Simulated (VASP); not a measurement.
# Mg in VASP: notebook, part 2 of 2

VASP 6.6.1. The steps go on from the part before.

## 3. Electric field gradients, PBEsol (zz strain of -1 %)

INCAR

```
SYSTEM = Mg
ALGO = Normal
EDIFF = 1E-8
ENCUT = 520
GGA = PS
GGA_COMPAT = .False.
ISIF = 2
ISMEAR = -1
LASPH = .True.
LCHARG = .False.
LEFG = .True.
LREAL = .False.
LWAVE = .False.
NBANDS = 7
NELM = 120
PREC = Accurate
SIGMA = 0.05
```

KPOINTS

```
k-points
0
Gamma
  16 16 16
  0 0 0
```

POSCAR

```
Mg
1.0
   -1.4765000000      1.4765000000      1.4617350000
    1.4765000000     -1.4765000000      1.4617350000
    1.4765000000      1.4765000000     -1.4617350000
Mg
1
Direct
    0.0000000000      0.0000000000      0.0000000000
```

Potentials or basis: VASP PAW PBE potentials, release 64 (Mg).

Started as:

```console
$ cat potpaw_PBE.64/Mg/POTCAR > POTCAR
$ mpirun -np 1 vasp_std > vasp.out
```

OUTCAR:

```text
SYSTEM = Mg
   EDIFF = 1E-8
   ENCUT = 520
   GGA = PS
   ISIF = 2
   ISMEAR = -1
   LASPH = .True.
   LREAL = .False.
   NELM = 120
   PREC = Accurate

 ion  position               nearest neighbor table
   1  0.000  0.000  0.000-

  LATTYP: Found a body centered tetragonal cell.
 ALAT       =     2.9530000000
 C/A-ratio  =     0.9900000000

  Lattice vectors:

 A1 = (  -1.4765000000,   1.4765000000,   1.4617350000)
 A2 = (   1.4765000000,  -1.4765000000,   1.4617350000)
 A3 = (   1.4765000000,   1.4765000000,  -1.4617350000)

Analysis of symmetry for initial positions (statically):
=====================================================================
 Subroutine PRICEL returns:
 Original cell was already a primitive cell.

 Routine SETGRP: Setting up the symmetry group for a
 body centered tetragonal supercell.

 Subroutine GETGRP returns: Found 16 space group operations
 (whereof 16 operations were pure point group operations)
[... 419 lines left out ...]

 VOLUME and BASIS-vectors are now :
 -----------------------------------------------------------------------------
  energy-cutoff  :      520.00
  volume of cell :       12.75
      direct lattice vectors                 reciprocal lattice vectors
    -1.476500000  1.476500000  1.461735000     0.000000000  0.338638673  0.342059265
     1.476500000 -1.476500000  1.461735000     0.338638673  0.000000000  0.342059265
     1.476500000  1.476500000 -1.461735000     0.338638673  0.338638673  0.000000000

 POSITION                                       TOTAL-FORCE (eV/Angst)
 -----------------------------------------------------------------------------------
      0.00000      0.00000      0.00000         0.000000      0.000000      0.000000
 -----------------------------------------------------------------------------------
    total drift:                                0.000000      0.000000     -0.000000

  FREE ENERGIE OF THE ION-ELECTRON SYSTEM (eV)
  ---------------------------------------------------
  free  energy   TOTEN  =        -0.4865665022 eV

  energy  without entropy=       -0.4842896404  energy(sigma->0) =       -0.48542807

 Electric field gradients (V/A^2)
---------------------------------------------------------------------
 ion       V_xx      V_yy      V_zz      V_xy      V_xz      V_yz
---------------------------------------------------------------------
   1       0.282     0.282    -0.564     0.000     0.000     0.000
---------------------------------------------------------------------

 Electric field gradients after diagonalization (V/A^2)
 (convention: |V_zz| > |V_xx| > |V_yy|)
----------------------------------------------------------------------
 ion       V_xx      V_yy      V_zz     asymmetry (V_yy - V_xx)/ V_zz
----------------------------------------------------------------------
   1       0.282     0.282    -0.564       0.000
----------------------------------------------------------------------

           NMR quadrupolar parameters

 Cq : quadrupolar parameter    Cq=e*Q*V_zz/h
 eta: asymmetry parameters     (V_yy - V_xx)/ V_zz
 Q  : nuclear electric quadrupole moment in mb (millibarn)
----------------------------------------------------------------------
 ion       Cq(MHz)       eta       Q (mb)
----------------------------------------------------------------------
   1      -0.001       0.000       1.000
----------------------------------------------------------------------
```

OSZICAR:

```text
N       E                     dE             d eps       ncg     rms          rms(c)
DAV:   1     0.417951960323E+00    0.41795E+00   -0.99468E+02  5635   0.214E+02
DAV:   2    -0.527595974455E+00   -0.94555E+00   -0.91982E+00  6832   0.147E+01
DAV:   3    -0.529925097298E+00   -0.23291E-02   -0.23286E-02  5719   0.831E-01
DAV:   4    -0.529928114690E+00   -0.30174E-05   -0.30176E-05  6986   0.214E-02
DAV:   5    -0.529928120557E+00   -0.58676E-08   -0.49529E-08  5901   0.587E-04    0.772E-01
DAV:   6    -0.503455835609E+00    0.26472E-01   -0.26655E-04  5838   0.121E-01    0.491E-01
DAV:   7    -0.486725181647E+00    0.16731E-01   -0.74810E-04  5355   0.205E-01    0.193E-02
DAV:   8    -0.486579254569E+00    0.14593E-03   -0.20954E-05  6097   0.300E-02    0.585E-03
DAV:   9    -0.486566398372E+00    0.12856E-04   -0.45029E-06  5726   0.130E-02    0.702E-04
DAV:  10    -0.486566468966E+00   -0.70595E-07   -0.77278E-08  5684   0.176E-03    0.114E-04
DAV:  11    -0.486566505778E+00   -0.36811E-07   -0.50114E-10  4389   0.155E-04    0.891E-06
DAV:  12    -0.486566502234E+00    0.35439E-08   -0.24678E-11  2849   0.210E-05
   1 F= -.48656650E+00 E0= -.48542807E+00  d E =-.227686E-02
```

Wall time 30 s (1 thread of Intel Xeon 8481C, shared host); peak memory 0.15 GiB.

Results:

```yaml
Free_energy: -0.4866 eV
Pressure: 63.8 GPa
Band_gap_on_the_k_mesh: zero (bands 1 and 2 overlap by 4.80 eV)
Largest_electric_field_gradient_by_atom: Mg -0.6 V/Å²
```

Electric field gradients, principal values (V/Å²):
```tsv
atom	least	middle	greatest (by size)
1 Mg	0.282	0.282	-0.564
```

Caveat: the cell differs from its parent crystal (zz strain of -1 %); the cell stands under pressure; without QUAD_EFG the Cq values of the log hold for a quadrupole moment of 1 mb, not for the nuclei; the PAW data sets were made with another functional, which shifts forces and pressure a little.

## 4. Electric field gradients, PBEsol (zz strain of -3 %)

INCAR

```
SYSTEM = Mg
  PREC = Accurate
  ENCUT = 520
  EDIFF = 1E-8
  ISMEAR = -1
  SIGMA = 0.05
  LREAL = .FALSE.
  LASPH = .TRUE.
  NELM = 120
  ALGO = Normal
  ISIF = 2
  LWAVE = .FALSE.
  LCHARG = .FALSE.
  GGA = PS
  LEFG = .TRUE.
  NBANDS = 7
  GGA_COMPAT = .FALSE.
```

KPOINTS

```
regular mesh
0
G
  16 16 16
  0 0 0
```

POSCAR

```
Mg
1.0
   -1.4765000000      1.4765000000      1.4322050000
    1.4765000000     -1.4765000000      1.4322050000
    1.4765000000      1.4765000000     -1.4322050000
Mg
1
Direct
    0.0000000000      0.0000000000      0.0000000000
```

Potentials or basis: VASP PAW PBE potentials, release 64 (Mg).

Started as:

```console
$ cat potpaw_PBE.64/Mg/POTCAR > POTCAR
$ mpirun -np 1 vasp_std > vasp.out
```

OUTCAR:

```text
SYSTEM = Mg
   PREC = Accurate
   ENCUT = 520
   EDIFF = 1E-8
   ISMEAR = -1
   LREAL = .FALSE.
   LASPH = .TRUE.
   NELM = 120
   ISIF = 2
   GGA = PS

 ion  position               nearest neighbor table
   1  0.000  0.000  0.000-

  LATTYP: Found a body centered tetragonal cell.
 ALAT       =     2.9530000000
 C/A-ratio  =     0.9700000000

  Lattice vectors:

 A1 = (  -1.4765000000,   1.4765000000,   1.4322050000)
 A2 = (   1.4765000000,  -1.4765000000,   1.4322050000)
 A3 = (   1.4765000000,   1.4765000000,  -1.4322050000)

Analysis of symmetry for initial positions (statically):
[... 442 lines left out ...]
    total drift:                                0.000000      0.000000     -0.000000

  FREE ENERGIE OF THE ION-ELECTRON SYSTEM (eV)
  ---------------------------------------------------
  free  energy   TOTEN  =        -0.3783137900 eV

  energy  without entropy=       -0.3762556759  energy(sigma->0) =       -0.37728473

 Electric field gradients (V/A^2)
---------------------------------------------------------------------
 ion       V_xx      V_yy      V_zz      V_xy      V_xz      V_yz
---------------------------------------------------------------------
   1       0.931     0.931    -1.862     0.000     0.000     0.000
---------------------------------------------------------------------

 Electric field gradients after diagonalization (V/A^2)
 (convention: |V_zz| > |V_xx| > |V_yy|)
----------------------------------------------------------------------
 ion       V_xx      V_yy      V_zz     asymmetry (V_yy - V_xx)/ V_zz
----------------------------------------------------------------------
   1       0.931     0.931    -1.862       0.000
----------------------------------------------------------------------

           NMR quadrupolar parameters

 Cq : quadrupolar parameter    Cq=e*Q*V_zz/h
 eta: asymmetry parameters     (V_yy - V_xx)/ V_zz
 Q  : nuclear electric quadrupole moment in mb (millibarn)
----------------------------------------------------------------------
 ion       Cq(MHz)       eta       Q (mb)
----------------------------------------------------------------------
   1      -0.005       0.000       1.000
----------------------------------------------------------------------
```

Wall time 18 s (1 thread of Intel Xeon 8481C, shared host); peak memory 0.15 GiB.

What came out:

* Free energy: -0.3783 eV
* Pressure: 68.8 GPa
* Band gap on the k mesh: zero (bands 1 and 2 overlap by 4.73 eV)
* Largest electric field gradient by atom: Mg -1.9 V/Å²

Stress tensor (GPa, compression positive):
```
67.88  0.00  0.00
 0.00 67.88  0.00
 0.00  0.00 70.57
```

Electric field gradients, principal values (V/Å²):
```csv
atom,least,middle,greatest (by size)
1 Mg,0.931,0.931,-1.862
```

Caveat: the cell differs from its parent crystal (zz strain of -3 %); the cell stands under pressure; without QUAD_EFG the Cq values of the log hold for a quadrupole moment of 1 mb, not for the nuclei; the PAW data sets were made with another functional, which shifts forces and pressure a little.

## 5. Electric field gradients, PBEsol (equal xy, yz and zx shear strains of -1 %)

INCAR

```
SYSTEM = Mg
  PREC = Accurate
  ENCUT = 520
  EDIFF = 1E-8
  ISMEAR = -1
  SIGMA = 0.05
  LREAL = .False.
  LASPH = .True.
  NELM = 120
  ALGO = Normal
  ISIF = 2
  LWAVE = .False.
  LCHARG = .False.
  GGA = PS
  LEFG = .True.
  NBANDS = 7
  GGA_COMPAT = .False.
```

KPOINTS

```
Automatic mesh
0
Gamma
  16 16 16
  0 0 0
```

POSCAR

```
Mg
1.0
   -1.4912650000      1.4765000000      1.4765000000
    1.4765000000     -1.4912650000      1.4765000000
    1.4765000000      1.4765000000     -1.4912650000
Mg
1
Direct
    0.0000000000      0.0000000000      0.0000000000
```

Potentials or basis: VASP PAW PBE potentials, release 64 (Mg).

Started as:

```console
$ cat potpaw_PBE.64/Mg/POTCAR > POTCAR
$ mpirun -np 1 vasp_std > vasp.out
```

OUTCAR:

```text
SYSTEM = Mg
   PREC = Accurate
   ENCUT = 520
   EDIFF = 1E-8
   ISMEAR = -1
   LREAL = .False.
   LASPH = .True.
   NELM = 120
   ISIF = 2
   GGA = PS

 ion  position               nearest neighbor table
   1  0.000  0.000  0.000-

  LATTYP: Found a trigonal (rhomboedric) cell.
 ALAT       =     2.5659259148
 COS(alpha) =    -0.3377371610

  Lattice vectors:

 A1 = (  -1.4912650000,   1.4765000000,   1.4765000000)
[... 446 lines left out ...]
    total drift:                                0.000000      0.000000     -0.000000

  FREE ENERGIE OF THE ION-ELECTRON SYSTEM (eV)
  ---------------------------------------------------
  free  energy   TOTEN  =        -0.5352514397 eV

  energy  without entropy=       -0.5329644948  energy(sigma->0) =       -0.53410797

 Electric field gradients (V/A^2)
---------------------------------------------------------------------
 ion       V_xx      V_yy      V_zz      V_xy      V_xz      V_yz
---------------------------------------------------------------------
   1       0.000    -0.000     0.000    -0.179    -0.179    -0.179
---------------------------------------------------------------------

 Electric field gradients after diagonalization (V/A^2)
 (convention: |V_zz| > |V_xx| > |V_yy|)
----------------------------------------------------------------------
 ion       V_xx      V_yy      V_zz     asymmetry (V_yy - V_xx)/ V_zz
----------------------------------------------------------------------
   1       0.179     0.179    -0.358       0.000
----------------------------------------------------------------------

           NMR quadrupolar parameters

 Cq : quadrupolar parameter    Cq=e*Q*V_zz/h
 eta: asymmetry parameters     (V_yy - V_xx)/ V_zz
 Q  : nuclear electric quadrupole moment in mb (millibarn)
----------------------------------------------------------------------
 ion       Cq(MHz)       eta       Q (mb)
----------------------------------------------------------------------
   1      -0.001       0.000       1.000
----------------------------------------------------------------------
```

Run time: 33 s. Hardware: 1 thread of Intel Xeon 8481C, shared host; peak memory 0.16 GiB.

What came out:

- Free energy: -0.5353 eV
- Pressure: 61.5 GPa
- Band gap on the k mesh: zero (bands 1 and 2 overlap by 4.91 eV)
- Largest electric field gradient by atom: Mg -0.4 V/Å²

Levels at points of the mesh, in eV from the Fermi level:
| k point | band 1 | band 2 | band 3 | band 4 | band 5 |
| --- | --- | --- | --- | --- | --- |
| (0.00, 0.00, 0.00) | -9.83 | 17.28 | 17.45 | 17.45 | 20.23 |
| (0.50, 0.00, 0.00) | -2.24 | -0.84 | 10.80 | 14.58 | 14.99 |
| (0.50, 0.50, 0.00) | -2.39 | -0.99 | 10.88 | 14.54 | 15.38 |
| (0.50, 0.50, 0.50) | 3.91 | 3.91 | 6.13 | 6.19 | 6.19 |

Electric field gradients, principal values (V/Å²):
```csv
atom,least,middle,greatest (by size)
1 Mg,0.179,0.179,-0.358
```

Caveat: the cell differs from its parent crystal (equal xy, yz and zx shear strains of -1 %); the cell stands under pressure; without QUAD_EFG the Cq values of the log hold for a quadrupole moment of 1 mb, not for the nuclei; the PAW data sets were made with another functional, which shifts forces and pressure a little.

## 6. The runs side by side

| cell | gap on the mesh (eV) | pressure (GPa) |
| --- | --- | --- |
| a = 2.583 Å, angles 110.3°, 1 atom | none | 61.7 |
| a = 2.549 Å, angles 109.2, 109.2, 110.0°, 1 atom | none | 63.8 |
| a = 2.532 Å, angles 108.7, 108.7, 111.1°, 1 atom | none | 68.8 |
| a = 2.566 Å, angles 109.7°, 1 atom | none | 61.5 |

Alike in all rows: task electric field gradients; level PBEsol; potentials or basis VASP PAW PBE potentials, release 64 (Mg); no spin polarisation; k mesh 16 × 16 × 16; cutoff (eV) 520; smearing fermi-dirac 0.05 eV.

Caveats: the cell stands under pressure; the PAW data sets were made with another functional, which shifts forces and pressure a little.

Absolute energies hang on the potentials; compare differences alone.
